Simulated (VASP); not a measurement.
Crystal: BN.

```
B N
1.0
     0.00000    1.80483    1.80483
     1.80483    0.00000    1.80483
     1.80483    1.80483    0.00000
B N
1 1
Cartesian
  0.0000 0.0000 0.0000
  0.9024 0.9024 0.9024
```

Program: VASP 6.6.1. Alike in all runs: task single point; potentials or basis VASP PAW PBE potentials, release 64 (B, N); no spin polarisation; cell as given; smearing gaussian 0.01 eV.

Order these runs on this cell by their pressure, lowest first.
A. level r2SCAN; k mesh 10 × 10 × 10; cutoff (eV) 660
B. level PBE; k mesh 10 × 10 × 10; cutoff (eV) 600
C. level HSE06; k mesh 8 × 8 × 8; cutoff (eV) 520; grid for exact exchange (PRECFOCK) Normal; share of exact exchange 0.25; screening parameter 0.2079 1/Å

C (-3.9 GPa), A (1.2 GPa), B (4.7 GPa).

Caveats: the PAW data sets were made with another functional, which shifts forces and pressure a little (at least some runs); the cell stands under pressure (at least some runs); the cell stands under tension (at least some runs).

Wall-clock times with 2 atoms in the input: PBE single point, 5.6 s; r2SCAN single point, 25 s; HSE06 single point, 14 min. They ran on one MPI rank of Intel Xeon 8481C. Launch command: `mpirun -np 1 vasp_std > vasp.out`. Each time covers all that its run computed. The hosts were shared, so the times are rough.
